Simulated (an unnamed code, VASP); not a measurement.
Two plane-wave programs on Hf3N2

```xyz
5
Lattice="1.5967 0.9896 7.4249 -1.5967 0.9896 7.4249 0.0000 -1.7699 7.3999" Properties=species:S:1:pos:R:3 pbc="T T T"
Hf    0.0000    0.1457   17.3341
Hf    0.0000    0.0635    4.9155
Hf    0.0000    0.0000    0.0000
N     0.0000    0.1376   13.5855
N     0.0000    0.0717    8.6642
```

Change from the starting cell: strain along c alone, the other axes held, atoms relaxed: -4.0 %.

Alike in both runs: functional PBEsol; k mesh 12 × 12 × 12; occupations gaussian, width 0.1 eV; no spin polarisation.

The unnamed code relaxed the structure, and its values are those at the end. VASP's run is a single point on that final structure, the one shown.

|  | VASP | unnamed code |
| --- | --- | --- |
| version | VASP 6.6.1 | unnamed code |
| potentials or method | VASP PAW PBE potentials, release 64 (Hf_pv, N), cutoff 520 eV | scalar-relativistic, plane waves, PAW |
| valence electrons in the cell | 40 | 88 |

```csv
,VASP,unnamed code,unnamed code less VASP
gap on the k mesh at the Fermi level (eV),none,none,-
pressure (GPa),8.7,10.1,+1.34
rms of the force components (eV/Å),0.030,0.001,-0.0290
```

VASP's potentials were made for PBE, not for PBEsol. A gap of «none» marks a metal or a gap that the smearing closes. The functional is the same, so the differences come from potentials, cutoffs and numerics. VASP's potentials hold 40 valence electrons a cell and the unnamed code's 88, so a difference there can come from the potentials and not from the codes. The unnamed code's warnings: stress scf threshold loose.

Spin-orbit coupling is off throughout.

Cost of the runs:

|  | unnamed code | VASP |
| --- | --- | --- |
| wall time | 232 s | not given |
| run on | 1 thread | 1 core |
| processor | Intel Xeon 6975P-C (Granite Rapids) | Intel Xeon 6975P-C (Granite Rapids) |
| launch command | `dft run input.yaml --threads 1 --pin off --max-ram 2560MiB --backend cpu --events-out ev --progress --plain --runs-dir out` | `mpirun -np 1 vasp_std > vasp.out` |

Each time is that of a single run on a host shared with other jobs, which can slow it. The unnamed code's time covers its whole relaxation, of 5 steps. The unnamed code was a development build. These times show the scale of the cost.
